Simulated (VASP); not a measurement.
# Mn3RhPb (Pm-3m) in VASP: a series of runs, part 2 of 2

VASP 6.6.1.

### Step 4. Single point, PBE+U

Input file INCAR:

```
ALGO     = Normal         # electronic algorithm
EDIFF    = 1E-6           # SCF threshold, eV
ENCUT    = 500            # plane-wave cutoff, eV
GGA      = PE             # functional
GGA_COMPAT= False        
ISIF     = 2              # what is computed and relaxed
ISMEAR   = 1              # smearing method
LASPH    = True           # aspherical terms in the spheres
LCHARG   = False          # write CHGCAR
LDAU     = True           # DFT+U
LDAUJ    = 0 0 0        
LDAUL    = -1 2 -1        # shell
LDAUPRINT= 1            
LDAUTYPE = 2            
LDAUU    = 0 5 0          # U, eV
LMAXMIX  = 4              # l up to which the mixer works
LREAL    = False          # projectors in reciprocal space
LWAVE    = False          # write WAVECAR
NBANDS   = 42             # bands
NELM     = 200            # most SCF steps
PREC     = Accurate       # precision mode
SIGMA    = 0.0214         # smearing width, eV
```

Input file KPOINTS:

```
k-points
0
Gamma
  4 4 4
```

Input file POSCAR:

```
Mn3RhPb
1.0
    4.4398360000      0.0000000000      0.0000000000
    0.0000000000      4.4398360000      0.0000000000
    0.0000000000      0.0000000000      4.4398360000
Pb Rh Mn
1 1 3
Direct
    0.0000000000      0.0000000000      0.0000000000
    0.5000000000      0.5000000000      0.5000000000
    0.0000000000      0.5000000000      0.5000000000
    0.5000000000      0.0000000000      0.5000000000
    0.5000000000      0.5000000000      0.0000000000
```

Potentials or basis: VASP PAW PBE potentials, release 64 (Pb_d, Rh_pv, Mn_pv).

The run is started by

```bash
> cat potpaw_PBE.64/Pb_d/POTCAR potpaw_PBE.64/Rh_pv/POTCAR potpaw_PBE.64/Mn_pv/POTCAR > POTCAR
> mpirun -np 1 vasp_std > vasp.out
```

OUTCAR:

```text
EDIFF = 1E-6
   ENCUT = 500
   GGA = PE
   ISIF = 2
   ISMEAR = 1
   LASPH = True
   LREAL = False
   NELM = 200
   PREC = Accurate

 ion  position               nearest neighbor table
   1  0.000  0.000  0.000-   3 3.14   4 3.14   5 3.14   3 3.14   4 3.14   3 3.14   5 3.14   3 3.14
                             4 3.14   5 3.14   4 3.14   5 3.14
   2  0.500  0.500  0.500-   3 2.22   4 2.22   5 2.22   5 2.22   4 2.22   3 2.22
   3  0.000  0.500  0.500-   2 2.22   2 2.22   4 3.14   5 3.14   1 3.14   5 3.14   1 3.14   4 3.14
                             1 3.14   1 3.14   4 3.14   5 3.14   5 3.14   4 3.14
   4  0.500  0.000  0.500-   2 2.22   2 2.22   3 3.14   5 3.14   1 3.14   5 3.14   1 3.14   3 3.14
                             5 3.14   5 3.14   1 3.14   3 3.14   1 3.14   3 3.14
   5  0.500  0.500  0.000-   2 2.22   2 2.22   3 3.14   4 3.14   1 3.14   3 3.14   4 3.14   1 3.14
                             4 3.14   4 3.14   1 3.14   3 3.14   3 3.14   1 3.14

  LATTYP: Found a simple cubic cell.
 ALAT       =     4.4398360000

  Lattice vectors:

 A1 = (   4.4398360000,   0.0000000000,   0.0000000000)
 A2 = (   0.0000000000,   4.4398360000,   0.0000000000)
 A3 = (   0.0000000000,   0.0000000000,   4.4398360000)

Analysis of symmetry for initial positions (statically):
=====================================================================
 Subroutine PRICEL returns:
 Original cell was already a primitive cell.

 Routine SETGRP: Setting up the symmetry group for a
 simple cubic supercell.

 Subroutine GETGRP returns: Found 48 space group operations
 (whereof 48 operations were pure point group operations)
 out of a pool of 48 trial point group operations.

The static configuration has the point symmetry O_h .

Analysis of symmetry for dynamics (positions and initial velocities):
[... 172 lines left out ...]
  o =  0.8188  v =  0.0000  0.0000  0.0000  0.0000  0.0000  0.0000  0.0000 -0.0276  0.0000  0.9996      0.0000  0.0000  0.0000  0.0000  0.0000  0.0000  0.0000  0.0000  0.0000  0.0000
  o =  0.8188  v =  0.0000  0.0000 -0.0276  0.0000  0.9996  0.0000  0.0000  0.0000  0.0000  0.0000      0.0000  0.0000  0.0000  0.0000  0.0000  0.0000  0.0000  0.0000  0.0000  0.0000
  o =  0.8188  v =  0.0000 -0.0000 -0.9996  0.0000 -0.0276  0.0000  0.0000  0.0000  0.0000  0.0000      0.0000  0.0000  0.0000  0.0000  0.0000  0.0000  0.0000  0.0000  0.0000  0.0000
  o =  0.8188  v =  0.0000  0.0000  0.0000  0.0000  0.0000  0.0000 -0.0000 -0.9996  0.0000 -0.0276      0.0000  0.0000  0.0000  0.0000  0.0000  0.0000  0.0000  0.0000  0.0000  0.0000

 number of electron      67.9999857 magnetization

 Free energy of the ion-electron system (eV)
  ---------------------------------------------------
  ext. energy  EPLUGINS =         0.00000000
  ---------------------------------------------------
  free energy    TOTEN  =       -25.63629471 eV

  energy without entropy =      -25.63795101  energy(sigma->0) =      -25.63684681

 E-fermi :   7.8377     XC(G=0): -11.7408

 val. band max:        7.8198693741   @ k =   0.5000   0.5000   0.2500
 cond. band min:       7.8548649147   @ k =   0.5000   0.2500   0.2500
 fundamental gap:      0.0349955406
 Fermi energy:         7.8376621101

 k-point     1 :       0.0000    0.0000    0.0000
  band No.  band energies     occupation
      1     -40.6800      2.00000
      2     -40.6800      2.00000
      3     -40.6800      2.00000
      4     -39.8841      2.00000
      5     -39.8841      2.00000
      6     -39.8841      2.00000
[... 439 lines left out ...]
     41       8.1614     -0.00000
     42       8.1614     -0.00000

------------------------ aborting loop because EDIFF is reached ----------------------------------------

  FORCE on cell =-STRESS in cart. coord.  units (eV):
  Direction    XX          YY          ZZ          XY          YZ          ZX
  --------------------------------------------------------------------------------------
  -------------------------------------------------------------------------------------
  Total        0.7967785      0.7967785      0.7967785     -0.0000000     -0.0000000     -0.0000000
  in kB       14.5863757     14.5863757     14.5863757     -0.0000000     -0.0000000     -0.0000000
  external PRESSURE =      14.5863757 kB  Pullay stress =       0.0000000 kB

 VOLUME and BASIS-vectors are now :
 -----------------------------------------------------------------------------
  energy-cutoff  :      500.00
  volume of cell :       87.52
      direct lattice vectors                 reciprocal lattice vectors
     4.439836000  0.000000000  0.000000000     0.225233545  0.000000000  0.000000000
     0.000000000  4.439836000  0.000000000     0.000000000  0.225233545  0.000000000
     0.000000000  0.000000000  4.439836000     0.000000000  0.000000000  0.225233545

 POSITION                                       TOTAL-FORCE (eV/Angst)
 -----------------------------------------------------------------------------------
      0.00000      0.00000      0.00000         0.000000      0.000000      0.000000
      2.21992      2.21992      2.21992         0.000000      0.000000      0.000000
      0.00000      2.21992      2.21992         0.000000      0.000000      0.000000
      2.21992      0.00000      2.21992         0.000000      0.000000      0.000000
      2.21992      2.21992      0.00000         0.000000      0.000000      0.000000
 -----------------------------------------------------------------------------------
    total drift:                                0.000000     -0.000000     -0.000000

  FREE ENERGIE OF THE ION-ELECTRON SYSTEM (eV)
  ---------------------------------------------------
  free  energy   TOTEN  =       -25.6362947137 eV

  energy  without entropy=      -25.6379510093  energy(sigma->0) =      -25.63684681
```

stdout:

```text
POSCAR found type information on POSCAR PbRhMn
 POSCAR found :  3 types and       5 ions
 scaLAPACK will be used
 LDA part: xc-table for (Slater+PW92), standard interpolation
 POSCAR, INCAR and KPOINTS ok, starting setup
 FFT: planning ... GRIDC
 FFT: planning ... GRID_SOFT
 FFT: planning ... GRID
 WAVECAR not read
 entering main loop
```

It took 23 s on 1 thread of Intel Xeon Platinum 8375C at 2.90GHz (Ice Lake), shared host; peak memory 0.19 GiB.

What came out:

| Quantity | Value |
| --- | --- |
| Free energy | -25.6363 eV |
| Pressure | 1.5 GPa |
| Band gap on the k mesh | zero (bands 34 and 35 overlap by 1.08 eV) |

Eigenvalues of the final occupation matrices:
```tsv
site	spin	trace	eigenvalues
site 2 d	1	3.81	0.72 0.72 0.72 0.82 0.82
site 2 d	2	3.81	0.72 0.72 0.72 0.82 0.82
```

Caveat: spin-orbit coupling is left out, which moves the levels of the heavy elements; the run has no spin polarisation; U without spin polarisation on a metal has little footing; the U is typed as a test and isn't derived for this compound. Spin polarisation is off, so any magnetic state and its effect on volume and gap are missing.

### Step 5. Overview

```csv
level,potentials or basis,U,gap on the mesh (eV),pressure (GPa)
PBE,"VASP PAW PBE potentials, release 64 (Pb_d, Rh_pv, Mn_pv)",-,none,3.9
LDA,"VASP PAW LDA potentials, release 64 (Pb_d, Rh_pv, Mn_pv)",-,none,-5.5
PBE+U,"VASP PAW PBE potentials, release 64 (Pb_d, Rh_pv, Mn_pv)",Rh d U = 5.0 eV,none,1.5
```

Alike in all rows: task single point; no spin polarisation; cell as given; k mesh 4 × 4 × 4; cutoff (eV) 500; smearing methfessel-paxton 0.0214 eV.

Caveats: spin-orbit coupling is left out, which moves the levels of the heavy elements; the run has no spin polarisation; the cell stands under pressure (at least some runs); the cell stands under tension (at least some runs); U without spin polarisation on a metal has little footing (at least some runs); the U is typed as a test and isn't derived for this compound (at least some runs).

Absolute energies hang on the potentials; compare differences alone.

The gap in the log of VASP goes by the Fermi energy; the results here count the filled bands.